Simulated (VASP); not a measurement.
A run of VASP 6.6.1 is set up as follows.

Contents of INCAR:

```
  PREC = Accurate
  ENCUT = 500
  EDIFF = 1E-6
  ISMEAR = -1
  SIGMA = 0.1
  LREAL = F
  LASPH = T
  NELM = 120
  ALGO = Normal
  ISIF = 2
  LWAVE = F
  LCHARG = F
  GGA = CA
  NBANDS = 27
  GGA_COMPAT = F
```

KPOINTS

```
regular mesh
0
Gamma
  3 3 3
```

The input POSCAR:

```
K3Ag
1.0
    5.7777500000      0.0000000000      0.0000000000
    0.0000000000      5.7777500000      0.0000000000
    0.0000000000      0.0000000000      5.7777500000
K Ag
3 1
Direct
    0.5000000000      0.0000000000      0.0000000000
    0.0000000000      0.5000000000      0.0000000000
    0.0000000000      0.0000000000      0.5000000000
    0.5000000000      0.5000000000      0.5000000000
```

Potentials or basis: VASP PAW LDA potentials, release 64 (K_sv, Ag).

Command:

```console
$ cat potpaw_LDA.64/K_sv/POTCAR potpaw_LDA.64/Ag/POTCAR > POTCAR
$ mpirun -np 1 vasp_std > vasp.out
```

Question: Estimate the pressure.

Answer: -1.0 GPa.

Question: What does it give for the band gap on the k mesh?

Answer: Zero (bands 19 and 20 overlap by 0.01 eV).

Caveat: the k points lie up to 0.36 Å⁻¹ apart.

Timing: the LDA single point behind this (4 atoms in its input) took 14 s on one MPI rank of Intel Xeon 8481C. The host was shared, so the time is rough.
